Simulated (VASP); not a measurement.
# Ga2SbP (P-4m2) in VASP: further runs

The runs below take Ga2SbP through single point, with PBE.

All numbers are computed with VASP 6.6.1; they aren't measurements. Logs are shortened: lines on timing, memory, paths and dates and some standing lists are left out, and cuts for length are marked.

## 1. The cell of the first run

It takes space group P-4m2 (No. 115, tetragonal). Conventional cell: a = 4.055 Å, b = 4.055 Å, c = 5.754 Å, α = 90.00°, β = 90.00°, γ = 90.00°. Within 3.2 Å of P (site symmetry -4m2) lie 4 Ga at 2.40 Å. Within 3.2 Å of Ga (site symmetry 2mm) lie 2 P at 2.40 Å and 2 Sb at 2.58 Å. Sb (site symmetry -4m2) has 4 Ga at 2.58 Å within 3.4 Å.

## 2. Single point, PBE (23.66 Å³/atom)

Contents of INCAR:

```
SYSTEM = Ga2SbP
PREC     = Accurate       ! precision mode
ENCUT    = 520            ! plane-wave cutoff, eV
EDIFF    = 1E-6           ! SCF threshold, eV
ISMEAR   = -1             ! smearing method
SIGMA    = 0.02           ! smearing width, eV
LREAL    = .FALSE.        ! projectors in reciprocal space
LASPH    = .TRUE.         ! aspherical terms in the spheres
NELM     = 60             ! most SCF steps
ALGO     = Normal         ! electronic algorithm
ISIF     = 2              ! what is computed and relaxed
LWAVE    = .FALSE.        ! write WAVECAR
LCHARG   = .TRUE.         ! write CHGCAR
GGA      = PE             ! functional
LELF     = .TRUE.         ! ELF
LVHAR    = .TRUE.       
NBANDS   = 26             ! bands
```

Contents of KPOINTS:

```
regular mesh
0
G
  6 6 4
  0 0 0
```

Contents of POSCAR:

```
Ga2SbP
1.0
    4.0553772268      0.0000000000      0.0000000000
    0.0000000000      4.0553772268      0.0000000000
    0.0000000000      0.0000000000      5.7540592285
P Ga Sb
1 2 1
Direct
    0.0000000000      0.0000000000      0.0000000000
    0.0000000000      0.5000000000      0.7764199684
    0.5000000000      0.0000000000      0.2235800316
    0.5000000000      0.5000000000      0.5000000000
```

Potentials or basis: VASP PAW PBE potentials, release 64 (P, Ga_d, Sb).

Command:

```sh
$ cat potpaw_PBE.64/P/POTCAR potpaw_PBE.64/Ga_d/POTCAR potpaw_PBE.64/Sb/POTCAR > POTCAR
$ mpirun -np 1 vasp_std > vasp.out
```

OUTCAR:

```text
SYSTEM = Ga2SbP
   PREC = Accurate
   ENCUT = 520
   EDIFF = 1E-6
   ISMEAR = -1
   LREAL = .FALSE.
   LASPH = .TRUE.
   NELM = 60
   ISIF = 2
   GGA = PE

 ion  position               nearest neighbor table
   1  0.000  0.000  0.000-   2 2.40   3 2.40   2 2.40   3 2.40
   2  0.000  0.500  0.776-   1 2.40   1 2.40   4 2.58   4 2.58
   3  0.500  0.000  0.224-   1 2.40   1 2.40   4 2.58   4 2.58
   4  0.500  0.500  0.500-   2 2.58   3 2.58   3 2.58   2 2.58

  LATTYP: Found a simple tetragonal cell.
 ALAT       =     4.0553772268
 C/A-ratio  =     1.4188715147

  Lattice vectors:

 A1 = (   4.0553772268,   0.0000000000,   0.0000000000)
 A2 = (   0.0000000000,   4.0553772268,   0.0000000000)
 A3 = (   0.0000000000,   0.0000000000,   5.7540592285)

Analysis of symmetry for initial positions (statically):
=====================================================================
 Subroutine PRICEL returns:
 Original cell was already a primitive cell.

 Routine SETGRP: Setting up the symmetry group for a
 simple tetragonal supercell.

 Subroutine GETGRP returns: Found  8 space group operations
 (whereof  8 operations were pure point group operations)
 out of a pool of 16 trial point group operations.

The static configuration has the point symmetry D_2d.

Analysis of symmetry for dynamics (positions and initial velocities):
=====================================================================
 Subroutine PRICEL returns:
 Original cell was already a primitive cell.

 Routine SETGRP: Setting up the symmetry group for a
 simple tetragonal supercell.

 Subroutine GETGRP returns: Found  8 space group operations
 (whereof  8 operations were pure point group operations)
 out of a pool of 16 trial point group operations.

The dynamic configuration has the point symmetry D_2d.

 Subroutine INISYM returns: Found  8 space group operations
 (whereof  8 operations are pure point group operations),
 and found     1 'primitive' translations

----------------------------------------------------------------------------------------

                                     Primitive cell

  volume of cell :      94.6317

  direct lattice vectors                    reciprocal lattice vectors
     4.055377227  0.000000000  0.000000000     0.246586185  0.000000000  0.000000000
     0.000000000  4.055377227  0.000000000     0.000000000  0.246586185  0.000000000
     0.000000000  0.000000000  5.754059229     0.000000000  0.000000000  0.173790356

  length of vectors
     4.055377227  4.055377227  5.754059229     0.246586185  0.246586185  0.173790356

  position of ions in fractional coordinates (direct lattice)
     0.000000000  0.000000000  0.000000000
     0.000000000  0.500000000  0.776419968
     0.500000000  0.000000000  0.223580032
     0.500000000  0.500000000  0.500000000

  ion indices of the primitive-cell ions
   primitive index   ion index
                 1           1
                 2           2
                 3           3
                 4           4

----------------------------------------------------------------------------------------

 KPOINTS: regular mesh

Automatic generation of k-mesh.
 Grid dimensions read from file:
 generate k-points for:    6    6    4

 Generating k-lattice:

  Cartesian coordinates                     Fractional coordinates (reciprocal lattice)
     0.041097698  0.000000000  0.000000000     0.166666667  0.000000000  0.000000000
     0.000000000  0.041097698  0.000000000     0.000000000  0.166666667  0.000000000
     0.000000000  0.000000000  0.043447589     0.000000000  0.000000000  0.250000000

  Length of vectors
     0.041097698  0.041097698  0.043447589

  Shift w.r.t. Gamma in fractional coordinates (k-lattice)
     0.000000000  0.000000000  0.000000000

 Subroutine IBZKPT returns following result:
 ===========================================

 Found     30 irreducible k-points:

 Following reciprocal coordinates:
            Coordinates               Weight
  0.000000  0.000000  0.000000      1.000000
  0.166667  0.000000  0.000000      4.000000
  0.333333  0.000000  0.000000      4.000000
  0.500000  0.000000  0.000000      2.000000
  0.166667  0.166667  0.000000      4.000000
  0.333333  0.166667  0.000000      8.000000
[... 16 lines left out ...]
  0.333333  0.000000  0.500000      4.000000
  0.500000  0.000000  0.500000      2.000000
 [... further k-points ...]
   k-points           NKPTS =     30   k-points in BZ     NKDIM =     30   number of bands    NBANDS=     26
   number of dos      NEDOS =    301   number of ions     NIONS =      4
   total plane-waves  NPLWV =  43200
   dimension x,y,z NGX =    30 NGY =   30 NGZ =   48
   dimension x,y,z NGXF=    60 NGYF=   60 NGZF=   96
   ions per type =               1   2   1
   NGX,Y,Z   is equivalent  to a cutoff of  12.30, 12.30, 13.87 a.u.
   NGXF,Y,Z  is equivalent  to a cutoff of  24.60, 24.60, 27.74 a.u.
 SYSTEM =  Ga2SbP
   PREC   = accura    normal or accurate (medium, high low for compatibility)
   ISTART =      0    job   : 0-new  1-cont  2-samecut
   ICHARG =      2    charge: 1-file 2-atom 10-const
   ISPIN  =      1    spin polarized calculation?
   LNONCOLLINEAR =      F non collinear calculations
   LSORBIT =      F    spin-orbit coupling
   LASPH  =      T    aspherical Exc in radial PAW
   ENCUT  =  520.0 eV  38.22 Ry    6.18 a.u.   7.54  7.54 10.70*2*pi/ulx,y,z
   NELM   =     60;   NELMIN=  2; NELMDL= -5     # of ELM steps
   EDIFF  = 0.1E-05   stopping-criterion for ELM
   LREAL  =      F    real-space projection
   EDIFFG = 0.1E-04   stopping-criterion for IOM
   NSW    =      0    number of steps for IOM
   IBRION =     -1    ionic relax: 0-MD 1-quasi-New 2-CG
   NFREE  =      0    steps in history (QN), initial steepest desc. (CG)
   ISIF   =      2    stress and relaxation
   ISYM   =      2    0-nonsym 1-usesym 2-fastsym
   POTIM  = 0.5000    time-step for ionic-motion
   TEBEG  =    0.0;   TEEND  =   0.0 temperature during run
   PSTRESS=    0.0 pullay stress
   NELECT =      36.0000    total number of electrons
   NUPDOWN=      -1.0000    fix difference up-down
   EMIN   =  10.00;   EMAX   =-10.00  energy-range for DOS
   EFERMI =   0.00;   METHOD = LEGACY
   ISMEAR =    -1;   SIGMA  =   0.02  broadening in eV -4-tet -1-fermi 0-gaus
   EFERMI_NEDOS =   21; number of points for ismear=-14 and -15
   IALGO  =     38    algorithm
   IMIX   =      4    mixing-type and parameters
     AMIX     =   0.40;   BMIX     =  1.00
     AMIX_MAG =   1.60;   BMIX_MAG =  1.00
  volume/ion in A,a.u.               =      23.66       159.65
  Fermi-wavevector in a.u.,A,eV,Ry     =   1.186215  2.241621 19.144837  1.407106
  Thomas-Fermi vector in A             =   2.322392
   LORBIT       =      0    0 simple, 1 ext, 2 COOP (PROOUT), +10 PAW based schemes
   GGA     = PE    functional components
   LHFCALC =     F    Hartree Fock is set to
   AEXX    =    0.0000 exact exchange contribution
   IVDW    =     0    specifies the selected vdW correction
   LEPSILON=     F    determine dielectric tensor
   LRPA    =     F    only Hartree local field effects (RPA)
 non-spin polarized calculation
  energy-cutoff  :      520.00
  volume of cell :       94.63
 maximum number of plane-waves:      2574
   NGX = 15   NGY = 15   NGZ = 21

 number of electron      36.0000021 magnetization

 Free energy of the ion-electron system (eV)
  ---------------------------------------------------
  ext. energy  EPLUGINS =         0.00000000
  ---------------------------------------------------
  free energy    TOTEN  =       -16.10951564 eV

  energy without entropy =      -16.10949579  energy(sigma->0) =      -16.10950572

 E-fermi :   5.4185     XC(G=0):  -9.5623

 val. band max:        5.2998562739   @ k =   0.0000   0.0000   0.0000
 cond. band min:       5.5231625006   @ k =   0.0000   0.0000   0.0000
 fundamental gap:      0.2233062267
 Fermi energy:         5.4184833146

 k-point     1 :       0.0000    0.0000    0.0000
  band No.  band energies     occupation
      1      -9.8917      2.00000
      2      -9.8139      2.00000
      3      -9.8139      2.00000
      4      -9.8062      2.00000
      5      -9.7665      2.00000
      6      -9.7665      2.00000
[... 18 lines left out ...]
     25      12.0062      0.00000
     26      14.0889      0.00000

 k-point     2 :       0.1667    0.0000    0.0000
  band No.  band energies     occupation
      1      -9.8871      2.00000
      2      -9.8228      2.00000
      3      -9.8109      2.00000
      4      -9.8023      2.00000
      5      -9.7721      2.00000
      6      -9.7700      2.00000
[... 18 lines left out ...]
     25      12.7295      0.00000
     26      12.9789      0.00000

 k-point     3 :       0.3333    0.0000    0.0000
  band No.  band energies     occupation
      1      -9.8802      2.00000
      2      -9.8397      2.00000
      3      -9.8030      2.00000
      4      -9.7976      2.00000
      5      -9.7789      2.00000
      6      -9.7774      2.00000
[... 18 lines left out ...]
     25      11.5728      0.00000
     26      12.1230      0.00000

 k-point     4 :       0.5000    0.0000    0.0000
  band No.  band energies     occupation
      1      -9.8779      2.00000
      2      -9.8478      2.00000
      3      -9.7970      2.00000
      4      -9.7949      2.00000
      5      -9.7874      2.00000
      6      -9.7779      2.00000
[... 18 lines left out ...]
     25      11.1583      0.00000
     26      11.3058      0.00000
[... 496 lines left out ...]
      1      -9.8733      2.00000
      2      -9.8331      2.00000
      3      -9.8012      2.00000
      4      -9.8006      2.00000
      5      -9.7830      2.00000
      6      -9.7830      2.00000
[... 18 lines left out ...]
     25      10.6906      0.00000
     26      10.9795      0.00000

 k-point    23 :       0.3333    0.0000    0.5000
  band No.  band energies     occupation
      1      -9.8757      2.00000
      2      -9.8444      2.00000
      3      -9.8005      2.00000
      4      -9.8000      2.00000
      5      -9.7877      2.00000
      6      -9.7827      2.00000
[... 18 lines left out ...]
     25      11.3211      0.00000
     26      12.8070      0.00000

 k-point    24 :       0.5000    0.0000    0.5000
  band No.  band energies     occupation
      1      -9.8788      2.00000
      2      -9.8508      2.00000
      3      -9.8003      2.00000
      4      -9.7988      2.00000
      5      -9.7901      2.00000
      6      -9.7813      2.00000
[... 18 lines left out ...]
     25      11.9387      0.00000
     26      12.7274      0.00000

 [... further k-points ...]

------------------------ aborting loop because EDIFF is reached ----------------------------------------

  FORCE on cell =-STRESS in cart. coord.  units (eV):
  Direction    XX          YY          ZZ          XY          YZ          ZX
  --------------------------------------------------------------------------------------
  -------------------------------------------------------------------------------------
  Total        2.4314679      2.4314679      2.4268950      0.0000000      0.0000000      0.0000000
  in kB       41.1663413     41.1663413     41.0889206      0.0000000      0.0000000      0.0000000
  external PRESSURE =      41.1405344 kB  Pullay stress =       0.0000000 kB

 VOLUME and BASIS-vectors are now :
 -----------------------------------------------------------------------------
  energy-cutoff  :      520.00
  volume of cell :       94.63
      direct lattice vectors                 reciprocal lattice vectors
     4.055377227  0.000000000  0.000000000     0.246586185  0.000000000  0.000000000
     0.000000000  4.055377227  0.000000000     0.000000000  0.246586185  0.000000000
     0.000000000  0.000000000  5.754059229     0.000000000  0.000000000  0.173790356

 POSITION                                       TOTAL-FORCE (eV/Angst)
 -----------------------------------------------------------------------------------
      0.00000      0.00000      0.00000        -0.000000     -0.000000      0.000000
      0.00000      2.02769      4.46757         0.000000     -0.000000      0.076291
      2.02769      0.00000      1.28649        -0.000000     -0.000000     -0.076291
      2.02769      2.02769      2.87703        -0.000000      0.000000      0.000000
 -----------------------------------------------------------------------------------
    total drift:                                0.000000     -0.000000     -0.000000

  FREE ENERGIE OF THE ION-ELECTRON SYSTEM (eV)
  ---------------------------------------------------
  free  energy   TOTEN  =       -16.1095156426 eV

  energy  without entropy=      -16.1094957885  energy(sigma->0) =      -16.10950572
```

Wall time 30 s (1 thread of Intel Xeon 6975P-C (Granite Rapids), shared host); peak memory 0.24 GiB.

Results:

| Item | Value |
| --- | --- |
| Free energy | -16.1095 eV |
| Pressure | 4.1 GPa |
| Largest force | 0.076 eV/Å |
| Band gap on the k mesh | 0.22 eV |

Forces on the atoms (eV/Å):
```
P    0.000  0.000  0.000
Ga   0.000  0.000  0.076
Ga   0.000  0.000 -0.076
Sb   0.000  0.000  0.000
```

Caveat: the cell stands under pressure; semilocal functionals underestimate gaps, and a narrow one can read as zero; spin-orbit coupling is left out, which moves the levels of the heavy elements. A k mesh can miss the band edges.

## 3. Single point, PBE

This run uses another cell than the first one, of 24.30 Å³/atom.

Contents of INCAR:

```
PREC     = Accurate       # precision mode
ENCUT    = 520            # plane-wave cutoff, eV
EDIFF    = 1E-6           # SCF threshold, eV
ISMEAR   = -1             # smearing method
SIGMA    = 0.02           # smearing width, eV
LREAL    = False          # projectors in reciprocal space
LASPH    = True           # aspherical terms in the spheres
NELM     = 60             # most SCF steps
ALGO     = Normal         # electronic algorithm
ISIF     = 2              # what is computed and relaxed
LWAVE    = False          # write WAVECAR
LCHARG   = False          # write CHGCAR
GGA      = PE             # functional
NBANDS   = 26             # bands
```

Contents of KPOINTS:

```
regular mesh
0
Gamma
  6 6 4
```

Contents of POSCAR:

```
Ga2SbP
1.0
    4.0926218737      0.0000000000      0.0000000000
    0.0000000000      4.0926218737      0.0000000000
    0.0000000000      0.0000000000      5.8034925800
P Ga Sb
1 2 1
Direct
    0.0000000000      0.0000000000      0.0000000000
    0.0000000000      0.5000000000      0.7759653733
    0.5000000000      0.0000000000      0.2240346267
    0.5000000000      0.5000000000      0.5000000000
```

Potentials or basis: VASP PAW PBE potentials, release 64 (P, Ga_d, Sb).

Command:

```sh
$ cat potpaw_PBE.64/P/POTCAR potpaw_PBE.64/Ga_d/POTCAR potpaw_PBE.64/Sb/POTCAR > POTCAR
$ mpirun -np 1 vasp_std > vasp.out
```

It took 28 s on 1 thread of Intel Xeon 6975P-C (Granite Rapids), shared host; peak memory 0.24 GiB.

Results (log left out):

```
Free energy            : -16.1596 eV
Pressure               : 2.2 GPa
Largest force          : 0.070 eV/Å
Band gap on the k mesh : 0.14 eV
```

Forces on the atoms (eV/Å):
```
P    0.000  0.000  0.000
Ga   0.000  0.000  0.070
Ga   0.000  0.000 -0.070
Sb   0.000  0.000  0.000
```

Levels at points of the mesh, in eV from the valence-band top:
```tsv
k point	band 16	band 17	band 18	band 19	band 20	band 21
(0.00, 0.00, 0.00)	-0.25	0.00	0.00	0.14	0.95	1.74
(0.50, 0.00, 0.00)	-3.42	-2.15	-0.67	1.61	3.04	4.48
(0.50, 0.50, 0.00)	-2.81	-2.81	-2.48	0.90	1.12	1.12
(0.00, 0.00, 0.50)	-2.56	-1.17	-1.17	0.99	1.62	2.78
(0.50, 0.00, 0.50)	-1.42	-1.29	-0.53	0.28	1.17	3.66
(0.50, 0.50, 0.50)	-3.64	-3.53	-3.41	3.87	3.87	4.10
```

Caveat: semilocal functionals underestimate gaps, and a narrow one can read as zero; spin-orbit coupling is left out, which moves the levels of the heavy elements.

[end of part 1 of 2]

The gap in the log of VASP goes by the Fermi energy; the results here count the filled bands.